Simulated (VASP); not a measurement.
Here is a VASP 6.6.1 calculation.

File INCAR:

```
PREC     = Accurate       # precision mode
ENCUT    = 520            # plane-wave cutoff, eV
EDIFF    = 1E-6           # SCF threshold, eV
ISMEAR   = 0              # smearing method
SIGMA    = 0.05           # smearing width, eV
LREAL    = Auto         
LASPH    = True           # aspherical terms in the spheres
NELM     = 80             # most SCF steps
ALGO     = Normal         # electronic algorithm
ISIF     = 2              # what is computed and relaxed
LWAVE    = False          # write WAVECAR
LCHARG   = False          # write CHGCAR
GGA      = PS             # functional
NBANDS   = 46             # bands
```

The input KPOINTS:

```
regular mesh
0
Gamma
  1 1 7
```

The input POSCAR:

```
Ga3H10N3
1.0
   13.9000000000      0.0000000000      0.0000000000
    0.0000000000     14.2000000000      0.0000000000
    0.0000000000      0.0000000000      4.4982301444
Ga N H
3 3 10
Direct
    0.5518741073      0.5507781755      0.0000000000
    0.5518741073      0.3923897901      0.5000000000
    0.3900672676      0.5507781755      0.5000000000
    0.6327775272      0.4715839828      0.7500000000
    0.4709706875      0.6299723682      0.7500000000
    0.4709706875      0.4715839828      0.2500000000
    0.6170856126      0.6146119729      0.2015103482
    0.6170856126      0.3285559928      0.2984896518
    0.4866626021      0.3285559928      0.7015103482
    0.6751442376      0.5130556219      0.6190824489
    0.6751442376      0.4301123438      0.8809175511
    0.3248557624      0.6146119729      0.2984896518
    0.3248557624      0.4869443781      0.7015103482
    0.5133373979      0.6714440072      0.6190824489
    0.4286039771      0.6714440072      0.8809175511
    0.4286039771      0.4301123438      0.1190824489
```

Potentials or basis: VASP PAW PBE potentials, release 64 (Ga_d, N, H).

Launch:

```sh
$ cat potpaw_PBE.64/Ga_d/POTCAR potpaw_PBE.64/N/POTCAR potpaw_PBE.64/H/POTCAR > POTCAR
$ mpirun -np 1 vasp_std > vasp.out
```

Question: What does it give for the largest force?

Answer: 1.861 eV/Å.

Question: Predict the band gap on the k mesh.

Answer: 4.40 eV.

Forces on the atoms (eV/Å):
```
Ga  -0.085 -0.091  0.967
Ga  -0.454 -1.744 -0.467
Ga  -1.734 -0.458 -0.470
N   -0.471  0.682 -0.173
N    0.679 -0.468 -0.173
N    1.128  1.132  0.099
H    0.084  0.085  0.162
H    0.335  0.214 -0.190
H   -0.042  0.278  0.189
H    0.323  0.070 -0.033
H    0.113 -0.185  0.133
H    0.212  0.337 -0.191
H    0.276 -0.040  0.189
H    0.070  0.323 -0.033
H   -0.186  0.114  0.133
H   -0.249 -0.249 -0.141
```

Caveat: the PAW data sets were made with another functional, which shifts forces and pressure a little.

Cost: the PBEsol single point behind this (16 atoms in its input) took 14 min of wall time on one MPI rank of virtual AMD Turin. The host was shared with other jobs, which can slow a run.
